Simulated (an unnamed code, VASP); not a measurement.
## Two plane-wave programs on SiC

```
Si C
1.0
     3.15030    0.00000    0.00000
     0.00000    4.45520    0.00000
     0.00000    0.00000    2.99158
Si C
2 2
Direct
  0.00000 0.00000 0.00000
  0.50000 0.50000 0.50000
  0.50000 0.25000 0.00000
  0.00000 0.75000 0.50000
```

Alike in both runs: task single point; functional LDA; k mesh 6 × 4 × 6; occupations gaussian, width 0.1 eV; no spin polarisation.

|  | VASP | unnamed code |
| --- | --- | --- |
| version | VASP 6.6.1 | unnamed code |
| potentials or method | VASP PAW LDA potentials, release 64 (Si, C), cutoff 600 eV | scalar-relativistic, plane waves, PAW |
| valence electrons in the cell | 16 | 16 |

|  | VASP | unnamed code | unnamed code less VASP |
| --- | --- | --- | --- |
| gap on the k mesh at the Fermi level (eV) | 1.01 | 1.02 | +0.015 |
| least direct gap on the mesh (eV) | 1.14 | 1.15 | +0.015 |
| pressure (GPa) | -6.6 | -6.9 | -0.21 |
| rms of the force components (eV/Å) | 0.205 | 0.203 | -0.0018 |

LDA's correlation is that of Perdew and Zunger in VASP and of Perdew and Wang (1992) in the unnamed code. The unnamed code's warnings: structure snapped to symmetry.

Cost of the runs:

|  | VASP | unnamed code |
| --- | --- | --- |
| wall time | not given | 0.33 s |
| run on | 1 core | 4 threads |
| processor | Intel Xeon Platinum 8488C (Sapphire Rapids) | AMD EPYC 9R45 (Zen 5) |
| launch command | `mpirun -np 1 vasp_std > vasp.out` | `dft run input.yaml --threads 4 --pin off --max-ram 10240MiB --backend cpu --events-out ev --progress --plain --runs-dir out` |

Each time is that of a single run on a host shared with other jobs, which can slow it. A run may also have computed things that aren't shown. The unnamed code was a development build. These times show the scale of the cost.
